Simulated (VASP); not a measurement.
## AlCo: single point with PBE

Crystal: AlCo.

```
Al Co
1.0
    -2.85190    0.00000    0.00000
     0.00000    2.85190    2.85190
     0.00000    2.85190   -2.85190
Al Co
2 2
Cartesian
  0.0000 0.0000 -0.2525
  0.0000 2.8519 0.2525
  -1.4260 1.1260 1.4260
  -1.4260 1.7260 -1.4260
```

This cell differs from its parent crystal: atoms displaced along a vibrational mode.

| Quantity | Value |
| --- | --- |
| Program | VASP 6.6.1 |
| Task | single point |
| Functional | PBE |
| Potentials or basis | VASP PAW PBE potentials, release 64 (Al, Co) |
| Cutoff | 520 eV |
| k mesh | 22 × 16 × 16 |
| Occupations | gaussian, width 0.15 eV |
| Spin | no spin polarisation |

```
Pressure               : 8.0 GPa
Largest force          : 2.493 eV/Å
Band gap on the k mesh : zero (bands 12 and 13 overlap by 0.96 eV)
```

Forces on the atoms (eV/Å):
```
Al   0.000  0.000  1.871
Al   0.000  0.000 -1.871
Co   0.000  2.493  0.000
Co   0.000 -2.493  0.000
```

Stress tensor (GPa, compression positive):
```
-5.46  0.00  0.00
 0.00  9.66  0.00
 0.00  0.00 19.70
```

Levels at points of the mesh, in eV from the Fermi level:
```tsv
k point	band 9	band 10	band 11	band 12	band 13	band 14	band 15	band 16
(0.00, 0.00, 0.00)	-1.16	-0.81	-0.53	-0.49	0.14	1.59	2.94	5.92
(0.50, 0.00, 0.00)	-0.80	-0.25	0.01	0.10	2.59	3.04	3.36	3.80
(0.00, 0.50, 0.00)	-1.23	-0.88	-0.84	-0.65	0.29	1.62	3.56	4.71
(0.50, 0.50, 0.00)	-1.27	-1.02	-0.53	0.35	0.39	0.59	4.33	4.90
(0.00, 0.50, 0.50)	-1.55	-1.03	-0.53	-0.46	-0.15	0.02	8.36	8.77
(0.50, 0.50, 0.50)	-1.75	-1.26	-0.85	-0.16	0.00	0.03	2.11	2.15
```

Run time: 22 min on 1 thread of Oxide Virtual Turin-like Processor, on a shared host, peak memory 0.72 GiB.

Caveat: the cell differs from its parent crystal (atoms displaced along a vibrational mode); the stress differs along the axes, from -5 to 20 GPa; the run has no spin polarisation; forces of over 1 eV/Å act on the atoms, so gaps and moduli don't describe the material at rest. Spin polarisation is off, so any magnetic state and its effect on volume and gap are missing.
